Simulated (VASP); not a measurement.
A run of VASP 6.6.1 is set up as follows.

File INCAR:

```
PREC     = Accurate       # precision mode
ENCUT    = 520            # plane-wave cutoff, eV
EDIFF    = 1E-6           # SCF threshold, eV
ISMEAR   = 0              # smearing method
SIGMA    = 0.05           # smearing width, eV
LREAL    = Auto         
LASPH    = True           # aspherical terms in the spheres
NELM     = 80             # most SCF steps
ALGO     = Normal         # electronic algorithm
ISIF     = 2              # what is computed and relaxed
LWAVE    = False          # write WAVECAR
LCHARG   = True           # write CHGCAR
GGA      = PE             # functional
LELF     = True           # ELF
LVHAR    = True         
NBANDS   = 42             # bands
NELECT   = 56.0
```

Contents of KPOINTS:

```
Automatic mesh
0
Gamma
  6 6 6
```

The input POSCAR:

```
B8N7
1.0
   -1.2770455854     -2.2119078376     -4.2240394007
   -1.2770455854     -2.2119078376      4.2240394007
   -2.5540911709      4.4238156750      0.0000000000
B N
8 7
Direct
    0.6667526990      0.6665806343      0.8333333333
    0.6667526990      0.6665806343      0.3333333333
    0.1667526990      0.1665806343      0.8333333333
    0.1667526990      0.1665806343      0.3333333333
    0.0834193657      0.5832473010      0.1666666667
    0.0834193657      0.5832473010      0.6666666667
    0.5834193657      0.0832473010      0.1666666667
    0.5834193657      0.0832473010      0.6666666667
    0.6958461934      0.3210182581      0.3792161129
    0.3540806343      0.9792526990      0.8333333333
    0.3540806343      0.9792526990      0.3333333333
    0.2707473010      0.3959193657      0.1666666667
    0.2707473010      0.3959193657      0.6666666667
    0.7707473010      0.8959193657      0.1666666667
    0.7707473010      0.8959193657      0.6666666667
```

Potentials or basis: VASP PAW PBE potentials, release 64 (B, N).

Command:

```bash
$ cat potpaw_PBE.64/B/POTCAR potpaw_PBE.64/N/POTCAR > POTCAR
$ mpirun -np 1 vasp_std > vasp.out
```

Problem. Estimate the largest force.

Solution. 28.056 eV/Å.

Forces in eV/Å, atoms in the order of the input:
```
B    -0.503   0.476   3.782
B     0.192   1.697   2.346
B     0.305  -0.085   0.484
B     0.531   0.665   1.762
B    -0.208  -2.417  -3.470
B     0.247  -0.160  -2.505
B    22.467  -4.004 -13.679
B     1.193   2.924  -2.222
N   -25.666  -2.903  10.953
N     0.663  -0.089   1.230
N    -0.031   3.773   2.730
N     0.696   0.550   2.724
N    -0.263  -0.036  -0.195
N     0.734  -0.042  -3.243
N    -0.359  -0.349  -0.695
```

Caveat: the cell carries a net charge on a neutralising background, which shifts energy and pressure; the cell differs from its parent crystal (atoms taken out, atom 9 moved 0.250 of the way to it and +0.700 Å across, host rigid).

The PBE single point behind this (15 atoms in its input) took 34 min on one MPI rank of Intel Xeon 8259CL. The machine was shared with other jobs, which can slow a run.
